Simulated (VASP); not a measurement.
# CuPt2 (P6/mmm) in VASP: further runs

The runs below take CuPt2 through single point, relaxation of cell and atoms, with PBE.

All numbers are computed with VASP 6.6.1; they aren't measurements. Logs are shortened: lines on timing, memory, paths and dates and some standing lists are left out, and cuts for length are marked.

## (1) The cell of the first run

Symmetry: P6/mmm, No. 191, hexagonal system. The conventional cell has a = 3.512 Å, b = 3.512 Å, c = 3.792 Å, α = 90.00°, β = 90.00°, γ = 120.00°. Cu (site symmetry 6/mmm) has 12 Pt at 2.78 Å and 8 Cu at 3.51 to 3.79 Å within 3.8 Å. Pt (site symmetry -6m2) has 3 Pt at 2.03 Å and 6 Cu at 2.78 Å within 2.8 Å.

## (2) Single point, PBE

Input file INCAR:

```
SYSTEM = CuPt2
ALGO = Normal
EDIFF = 1E-6
ENCUT = 600
GGA = PE
GGA_COMPAT = .FALSE.
ISIF = 2
ISMEAR = 0
LASPH = .TRUE.
LCHARG = .TRUE.
LELF = .TRUE.
LREAL = .FALSE.
LVHAR = .TRUE.
LWAVE = .FALSE.
NBANDS = 22
NELM = 120
PREC = Accurate
SIGMA = 0.1
```

Input file KPOINTS:

```
k-points
0
G
  6 6 6
  0 0 0
```

Input file POSCAR:

```
CuPt2
1.0
    3.5119829981      0.0000000000      0.0000000000
   -1.7559914991      3.0414664940      0.0000000000
    0.0000000000      0.0000000000      3.7920082206
Cu Pt
1 2
Direct
    0.0000000000      0.0000000000      0.0000000000
    0.3333333333      0.6666666667      0.5000000000
    0.6666666667      0.3333333333      0.5000000000
```

Potentials or basis: VASP PAW PBE potentials, release 64 (Cu, Pt).

Run with:

```bash
$ cat potpaw_PBE.64/Cu/POTCAR potpaw_PBE.64/Pt/POTCAR > POTCAR
$ mpirun -np 1 vasp_std > vasp.out
```

OUTCAR:

```text
SYSTEM = CuPt2
   EDIFF = 1E-6
   ENCUT = 600
   GGA = PE
   ISIF = 2
   ISMEAR = 0
   LASPH = .TRUE.
   LREAL = .FALSE.
   NELM = 120
   PREC = Accurate

 ion  position               nearest neighbor table
   1  0.000  0.000  0.000-   2 2.78   3 2.78   2 2.78   3 2.78   3 2.78   3 2.78   2 2.78   2 2.78
                             3 2.78   3 2.78   2 2.78   2 2.78
   2  0.333  0.667  0.500-   3 2.03   3 2.03   3 2.03   1 2.78   1 2.78   1 2.78   1 2.78   1 2.78
                             1 2.78
   3  0.667  0.333  0.500-   2 2.03   2 2.03   2 2.03   1 2.78   1 2.78   1 2.78   1 2.78   1 2.78
                             1 2.78

  LATTYP: Found a hexagonal cell.
 ALAT       =     3.5119829981
 C/A-ratio  =     1.0797342193

  Lattice vectors:

 A1 = (   3.5119829981,   0.0000000000,   0.0000000000)
 A2 = (  -1.7559914991,   3.0414664940,   0.0000000000)
 A3 = (   0.0000000000,   0.0000000000,   3.7920082206)

Analysis of symmetry for initial positions (statically):
=====================================================================
 Subroutine PRICEL returns:
 Original cell was already a primitive cell.

 Routine SETGRP: Setting up the symmetry group for a
 hexagonal supercell.

 Subroutine GETGRP returns: Found 24 space group operations
 (whereof 24 operations were pure point group operations)
 out of a pool of 24 trial point group operations.

The static configuration has the point symmetry D_6h.

Analysis of symmetry for dynamics (positions and initial velocities):
=====================================================================
 Subroutine PRICEL returns:
 Original cell was already a primitive cell.

 Routine SETGRP: Setting up the symmetry group for a
 hexagonal supercell.

 Subroutine GETGRP returns: Found 24 space group operations
 (whereof 24 operations were pure point group operations)
 out of a pool of 24 trial point group operations.

The dynamic configuration has the point symmetry D_6h.

 Subroutine INISYM returns: Found 24 space group operations
 (whereof 24 operations are pure point group operations),
 and found     1 'primitive' translations

----------------------------------------------------------------------------------------

                                     Primitive cell

  volume of cell :      40.5046
[... 86 lines left out ...]
   LNONCOLLINEAR =      F non collinear calculations
   LSORBIT =      F    spin-orbit coupling
   LASPH  =      T    aspherical Exc in radial PAW
   ENCUT  =  600.0 eV  44.10 Ry    6.64 a.u.   7.01  7.01  7.57*2*pi/ulx,y,z
   NELM   =    120;   NELMIN=  2; NELMDL= -5     # of ELM steps
   EDIFF  = 0.1E-05   stopping-criterion for ELM
   LREAL  =      F    real-space projection
   EDIFFG = 0.1E-04   stopping-criterion for IOM
   NSW    =      0    number of steps for IOM
   IBRION =     -1    ionic relax: 0-MD 1-quasi-New 2-CG
   NFREE  =      0    steps in history (QN), initial steepest desc. (CG)
   ISIF   =      2    stress and relaxation
   ISYM   =      2    0-nonsym 1-usesym 2-fastsym
   POTIM  = 0.5000    time-step for ionic-motion
   TEBEG  =    0.0;   TEEND  =   0.0 temperature during run
   PSTRESS=    0.0 pullay stress
   NELECT =      31.0000    total number of electrons
   NUPDOWN=      -1.0000    fix difference up-down
   EMIN   =  10.00;   EMAX   =-10.00  energy-range for DOS
   EFERMI =   0.00;   METHOD = LEGACY
   ISMEAR =     0;   SIGMA  =   0.10  broadening in eV -4-tet -1-fermi 0-gaus
   EFERMI_NEDOS =   21; number of points for ismear=-14 and -15
   IALGO  =     38    algorithm
   IMIX   =      4    mixing-type and parameters
     AMIX     =   0.40;   BMIX     =  1.00
     AMIX_MAG =   1.60;   BMIX_MAG =  1.00
  volume/ion in A,a.u.               =      13.50        91.11
  Fermi-wavevector in a.u.,A,eV,Ry     =   1.497478  2.829823 30.510259  2.242441
  Thomas-Fermi vector in A             =   2.609361
   LORBIT       =      0    0 simple, 1 ext, 2 COOP (PROOUT), +10 PAW based schemes
   GGA     = PE    functional components
   LHFCALC =     F    Hartree Fock is set to
   AEXX    =    0.0000 exact exchange contribution
   IVDW    =     0    specifies the selected vdW correction
   LEPSILON=     F    determine dielectric tensor
   LRPA    =     F    only Hartree local field effects (RPA)
 non-spin polarized calculation
 Gauss-broadening in eV      SIGMA  =   0.10
  energy-cutoff  :      600.00
  volume of cell :       40.50
 maximum number of plane-waves:      1368
 NGX is ok and might be reduce to    28

 number of electron      31.0000000 magnetization

 Free energy of the ion-electron system (eV)
  ---------------------------------------------------
  ext. energy  EPLUGINS =         0.00000000
  ---------------------------------------------------
  free energy    TOTEN  =        -5.25384433 eV

  energy without entropy =       -5.24338757  energy(sigma->0) =       -5.24861595

 E-fermi :  11.5832     XC(G=0): -13.1790

 val. band max:       11.4867877149   @ k =   0.5000  -0.0000   0.5000
 cond. band min:      11.5976050103   @ k =   0.1667   0.1667   0.5000
 fundamental gap:      0.1108172953
 Fermi energy:        11.5832397552

 k-point     1 :       0.0000    0.0000    0.0000
  band No.  band energies     occupation
      1       0.1930      2.00000
      2       3.1874      2.00000
      3       4.3836      2.00000
      4       4.3836      2.00000
      5       5.4517      2.00000
      6       5.4517      2.00000
[... 589 lines left out ...]
     21      20.4823      0.00000
     22      21.4343      0.00000

 [... further k-points ...]

------------------------ aborting loop because EDIFF is reached ----------------------------------------

  FORCE on cell =-STRESS in cart. coord.  units (eV):
  Direction    XX          YY          ZZ          XY          YZ          ZX
  --------------------------------------------------------------------------------------
  -------------------------------------------------------------------------------------
  Total       57.1034955     57.1034955      2.5076810     -0.0000000      0.0000000      0.0000000
  in kB     2258.7520772   2258.7520772     99.1923459     -0.0000000      0.0000000      0.0000000
  external PRESSURE =    1538.8988334 kB  Pullay stress =       0.0000000 kB

 VOLUME and BASIS-vectors are now :
 -----------------------------------------------------------------------------
  energy-cutoff  :      600.00
  volume of cell :       40.50
      direct lattice vectors                 reciprocal lattice vectors
     3.511982998  0.000000000  0.000000000     0.284739419  0.164394380  0.000000000
    -1.755991499  3.041466494  0.000000000     0.000000000  0.328788761  0.000000000
     0.000000000  0.000000000  3.792008221     0.000000000  0.000000000  0.263712508

 POSITION                                       TOTAL-FORCE (eV/Angst)
 -----------------------------------------------------------------------------------
      0.00000      0.00000      0.00000         0.000000      0.000000      0.000000
     -0.00000      2.02764      1.89600         0.000000      0.000000      0.000000
      1.75599      1.01382      1.89600        -0.000000      0.000000      0.000000
 -----------------------------------------------------------------------------------
    total drift:                               -0.000000      0.000000     -0.000000

  FREE ENERGIE OF THE ION-ELECTRON SYSTEM (eV)
  ---------------------------------------------------
  free  energy   TOTEN  =        -5.2538443346 eV

  energy  without entropy=       -5.2433875687  energy(sigma->0) =       -5.24861595
```

stdout:

```text
POSCAR found type information on POSCAR CuPt
 POSCAR found :  2 types and       3 ions
 scaLAPACK will be used
 LDA part: xc-table for (Slater+PW92), standard interpolation
 POSCAR, INCAR and KPOINTS ok, starting setup
 FFT: planning ... GRIDC
 FFT: planning ... GRID_SOFT
 FFT: planning ... GRID
 WAVECAR not read
 entering main loop
```

Wall time 35 s (1 thread of Intel Xeon 8481C, shared host); peak memory 0.18 GiB.

What came out:

- Free energy: -5.2538 eV
- Pressure: 153.9 GPa
- Band gap on the k mesh: zero (an odd number of electrons rules out a gap without spin polarisation)

Stress tensor (GPa, compression positive):
```
225.88   0.00   0.00
  0.00 225.88   0.00
  0.00   0.00   9.92
```

Caveat: the stress differs along the axes, from 10 to 226 GPa; spin-orbit coupling is left out, which moves the levels of the heavy elements.

## (3) Relaxation of cell and atoms, PBE

Input file INCAR:

```
PREC = Accurate
ENCUT = 600
EDIFF = 1E-7
ISMEAR = 0
SIGMA = 0.1
LREAL = F
LASPH = T
NELM = 120
ALGO = Normal
ISIF = 3
LWAVE = F
LCHARG = F
GGA = PE
IBRION = 2
NSW = 90
EDIFFG = -0.04
GGA_COMPAT = F
NELMIN = 4
```

Input file KPOINTS:

```
regular mesh
0
Gamma
  6 6 4
```

POSCAR is that of step 2.

Potentials or basis: VASP PAW PBE potentials, release 64 (Cu, Pt).

Run with:

```bash
$ cat potpaw_PBE.64/Cu/POTCAR potpaw_PBE.64/Pt/POTCAR > POTCAR
$ mpirun -np 1 vasp_std > vasp.out
```

OUTCAR:

```text
PREC = Accurate
   ENCUT = 600
   EDIFF = 1E-7
   ISMEAR = 0
   LREAL = F
   LASPH = T
   NELM = 120
   ISIF = 3
   GGA = PE
   IBRION = 2
   NSW = 90
   EDIFFG = -0.04
   NELMIN = 4

 ion  position               nearest neighbor table
   1  0.000  0.000  0.000-   2 2.78   3 2.78   2 2.78   3 2.78   3 2.78   3 2.78   2 2.78   2 2.78
                             3 2.78   3 2.78   2 2.78   2 2.78
   2  0.333  0.667  0.500-   3 2.03   3 2.03   3 2.03   1 2.78   1 2.78   1 2.78   1 2.78   1 2.78
                             1 2.78
   3  0.667  0.333  0.500-   2 2.03   2 2.03   2 2.03   1 2.78   1 2.78   1 2.78   1 2.78   1 2.78
                             1 2.78

  LATTYP: Found a hexagonal cell.
 ALAT       =     3.5119829981
 C/A-ratio  =     1.0797342193

  Lattice vectors:

 A1 = (   3.5119829981,   0.0000000000,   0.0000000000)
 A2 = (  -1.7559914991,   3.0414664940,   0.0000000000)
 A3 = (   0.0000000000,   0.0000000000,   3.7920082206)

Analysis of symmetry for initial positions (statically):
=====================================================================
 Subroutine PRICEL returns:
 Original cell was already a primitive cell.

 Routine SETGRP: Setting up the symmetry group for a
 hexagonal supercell.

 Subroutine GETGRP returns: Found 24 space group operations
 (whereof 24 operations were pure point group operations)
 out of a pool of 24 trial point group operations.

The static configuration has the point symmetry D_6h.

Analysis of symmetry for dynamics (positions and initial velocities):
=====================================================================
 Subroutine PRICEL returns:
 Original cell was already a primitive cell.

 Routine SETGRP: Setting up the symmetry group for a
 hexagonal supercell.

 Subroutine GETGRP returns: Found 24 space group operations
 (whereof 24 operations were pure point group operations)
 out of a pool of 24 trial point group operations.

The dynamic configuration has the point symmetry D_6h.

[... 110 lines left out ...]
   EFERMI =   0.00;   METHOD = LEGACY
   ISMEAR =     0;   SIGMA  =   0.10  broadening in eV -4-tet -1-fermi 0-gaus
   EFERMI_NEDOS =   21; number of points for ismear=-14 and -15
   IALGO  =     38    algorithm
   IMIX   =      4    mixing-type and parameters
     AMIX     =   0.40;   BMIX     =  1.00
     AMIX_MAG =   1.60;   BMIX_MAG =  1.00
  volume/ion in A,a.u.               =      13.50        91.11
  Fermi-wavevector in a.u.,A,eV,Ry     =   1.497478  2.829823 30.510259  2.242441
  Thomas-Fermi vector in A             =   2.609361
   LORBIT       =      0    0 simple, 1 ext, 2 COOP (PROOUT), +10 PAW based schemes
   GGA     = PE    functional components
   LHFCALC =     F    Hartree Fock is set to
   AEXX    =    0.0000 exact exchange contribution
   IVDW    =     0    specifies the selected vdW correction
   LEPSILON=     F    determine dielectric tensor
   LRPA    =     F    only Hartree local field effects (RPA)
 conjugate gradient relaxation of ions
 non-spin polarized calculation
 Gauss-broadening in eV      SIGMA  =   0.10
  energy-cutoff  :      600.00
  volume of cell :       40.50
 maximum number of plane-waves:      1365
 NGX is ok and might be reduce to    28

--------------------------------------- Ionic step        1  -------------------------------------------

 number of electron      31.0000000 magnetization

 Free energy of the ion-electron system (eV)
  ---------------------------------------------------
  ext. energy  EPLUGINS =         0.00000000
  ---------------------------------------------------
  free energy    TOTEN  =        -5.23216824 eV

  energy without entropy =       -5.21546027  energy(sigma->0) =       -5.22381426

------------------------ aborting loop because EDIFF is reached ----------------------------------------

  FORCE on cell =-STRESS in cart. coord.  units (eV):
  Direction    XX          YY          ZZ          XY          YZ          ZX
  --------------------------------------------------------------------------------------
  -------------------------------------------------------------------------------------
  Total       57.4989392     57.4989392      2.1888127     -0.0000000      0.0000000     -0.0000000
  in kB     2274.3940147   2274.3940147     86.5793792     -0.0000000      0.0000000     -0.0000000
  external PRESSURE =    1545.1224695 kB  Pullay stress =       0.0000000 kB
[... 1959 lines left out ...]
      6       5.3837      2.00000
[... 11 lines left out ...]
     18      14.0446      0.00000
     19      15.5901      0.00000

[... ionic steps 4 to 18 ...]

--------------------------------------- Ionic step       19  -------------------------------------------

 number of electron      30.9999969 magnetization

------------------------ aborting loop because EDIFF is reached ----------------------------------------
[... 69 lines left out ...]
--------------------------------------- Ionic step       21  -------------------------------------------

 number of electron      30.9999968 magnetization

 Free energy of the ion-electron system (eV)
  ---------------------------------------------------
  ext. energy  EPLUGINS =         0.00000000
  ---------------------------------------------------
  free energy    TOTEN  =       -16.06208137 eV

  energy without entropy =      -16.04656106  energy(sigma->0) =      -16.05432121

 E-fermi :   9.0123     XC(G=0): -12.8014

 val. band max:        8.9761231520   @ k =   0.1667   0.1667   0.0000
 cond. band min:       9.0184477427   @ k =   0.3333   0.1667   0.0000
 fundamental gap:      0.0423245907
 Fermi energy:         9.0123358794
[... 490 lines left out ...]
  FREE ENERGIE OF THE ION-ELECTRON SYSTEM (eV)
  ---------------------------------------------------
  free  energy   TOTEN  =       -16.0620813724 eV

  energy  without entropy=      -16.0465610553  energy(sigma->0) =      -16.05432121

 reached required accuracy - stopping structural energy minimisation
```

OSZICAR:

```text
N       E                     dE             d eps       ncg     rms          rms(c)
DAV:   1     0.273505732651E+03    0.27351E+03   -0.17032E+04   841   0.241E+03
DAV:   2     0.130228451262E+02   -0.26048E+03   -0.24657E+03   843   0.443E+02
DAV:   3    -0.598720493836E+01   -0.19010E+02   -0.17505E+02   971   0.126E+02
[... 350 lines left out ...]
DAV:   4    -0.160620865870E+02    0.54724E-03   -0.16136E-03  1122   0.156E+00    0.259E-02
DAV:   5    -0.160620818530E+02    0.47341E-05   -0.89134E-05   927   0.836E-02    0.112E-02
DAV:   6    -0.160620815493E+02    0.30371E-06   -0.37865E-06  1143   0.302E-02    0.367E-03
DAV:   7    -0.160620813442E+02    0.20508E-06   -0.30823E-07   695   0.144E-02    0.776E-04
DAV:   8    -0.160620813724E+02   -0.28180E-07   -0.13242E-07   430   0.378E-03
  21 F= -.16062081E+02 E0= -.16054321E+02  d E =-.887980E-03
```

CONTCAR:

```text
CuPt2
   1.00000000000000
     4.4420972535719159   -0.0000000000174717   -0.0000000000000000
    -2.2210486268643317    3.8469690676575996    0.0000000000000000
    -0.0000000000000000   -0.0000000000000000    2.6429447174843688
  Cu              Pt
     1     2
Direct
     0.0000000000000000    0.0000000000000000    0.0000000000000000
     0.3333333332999970    0.6666666667000030    0.5000000000000000
     0.6666666667000030    0.3333333332999970    0.5000000000000000

  0.00000000E+00  0.00000000E+00  0.00000000E+00
  0.00000000E+00  0.00000000E+00  0.00000000E+00
  0.00000000E+00  0.00000000E+00  0.00000000E+00
```

It took 11 min on 1 thread of Intel Xeon 8481C, shared host; peak memory 0.2 GiB.

What came out:

```
Free energy                           : -16.0621 eV
Relaxed volume                        : 15.05 Å³/atom
Relaxed cell                          : a = 4.442 Å, b = 4.442 Å, c = 2.643 Å, α = 90.00°, β = 90.00°, γ = 120.00°
Space group after relaxing (to 0.1 Å) : P6/mmm (No. 191)
Pressure after relaxing               : 0.1 GPa
Band gap on the k mesh                : zero (an odd number of electrons rules out a gap without spin polarisation)
```

Final structure:
```yaml
crystal:
  lattice:
    - [4.44210, 0.00000, 0.00000]
    - [-2.22105, 3.84697, 0.00000]
    - [0.00000, 0.00000, 2.64294]
  atoms:
    - { symbol: Cu, position: [0.00000, 0.00000, 0.00000] }
    - { symbol: Pt, position: [0.33333, 0.66667, 0.50000] }
    - { symbol: Pt, position: [0.66667, 0.33333, 0.50000] }
```

Levels at points of the mesh, in eV from the Fermi level:
```
           k point  band 12  band 13  band 14  band 15  band 16  band 17  band 18  band 19
(0.00, 0.00, 0.00)    -1.90    -1.79    -1.79    -0.07    -0.07     4.26     5.51     5.51
(0.50, 0.00, 0.00)    -1.55    -1.21    -0.54    -0.32    -0.10    -0.05    -0.05     5.40
(0.00, 0.00, 0.50)    -1.46    -0.93    -0.93    -0.18     1.51     2.89     8.19     8.67
(0.50, 0.00, 0.50)    -1.29    -1.15    -0.65     0.66     2.21     2.90     4.83     5.07
```

Caveat: the k points lie up to 0.59 Å⁻¹ apart in the final cell, too coarse for converged energies and pressures of a metal; a cell axis changed by over 15 % at a fixed basis, so the end point is rough; spin-orbit coupling is left out, which moves the levels of the heavy elements.

The gap in the log of VASP goes by the Fermi energy; the results here count the filled bands.